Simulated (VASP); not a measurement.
Write the native input for VASP 6.6.1 that does the following.

```yaml
Task: single point
Functional: PBE
Potentials_or_basis: VASP PAW PBE potentials, release 64 (O, S, Mg)
Cutoff: 600 eV
k_mesh: 4 × 4 × 4
Occupations: gaussian, width 0.01 eV
Spin: no spin polarisation
Dipole_correction: no
Further_INCAR_settings: ALGO = Normal; EDIFF = 1e-06; NBANDS = 16
```

The structure of Mg2SO lies in POSCAR:

```
Mg2SO
1.0
    1.6699627494      0.9641534429      5.4974881941
   -1.6699627494      0.9641534429      5.4974881941
    0.0000000000     -1.9283068857      5.4974881941
O S Mg
1 1 2
Direct
    1.0000000000      0.0000000000      0.0000000000
    0.5000000000      0.5000000000      0.5000000000
    0.2616612352      0.2616612352      0.2616612352
    0.7383387648      0.7383387648      0.7383387648
```

These files were run (other wordings do the same):

INCAR

```
SYSTEM = Mg2SO
PREC = Accurate
ENCUT = 600
EDIFF = 1E-6
ISMEAR = 0
SIGMA = 0.01
LREAL = .FALSE.
LASPH = .TRUE.
NELM = 120
ALGO = Normal
ISIF = 2
LWAVE = .FALSE.
LCHARG = .FALSE.
GGA = PE
NBANDS = 16
GGA_COMPAT = .FALSE.
```

KPOINTS

```
regular mesh
0
G
  4 4 4
  0 0 0
```

Potentials or basis: VASP PAW PBE potentials, release 64 (O, S, Mg).

The run is started by

```bash
$ cat potpaw_PBE.64/O/POTCAR potpaw_PBE.64/S/POTCAR potpaw_PBE.64/Mg/POTCAR > POTCAR
$ mpirun -np 1 vasp_std > vasp.out
```

Results of the run:

| Property | Result |
| --- | --- |
| Pressure | 2.3 GPa |
| Largest force | 0.014 eV/Å |
| Band gap on the k mesh | 0.95 eV |

Caveat: the k points lie up to 0.55 Å⁻¹ apart.

It took 53 s on 1 thread of Intel Xeon 8259CL (shared host), peak memory 0.32 GiB.
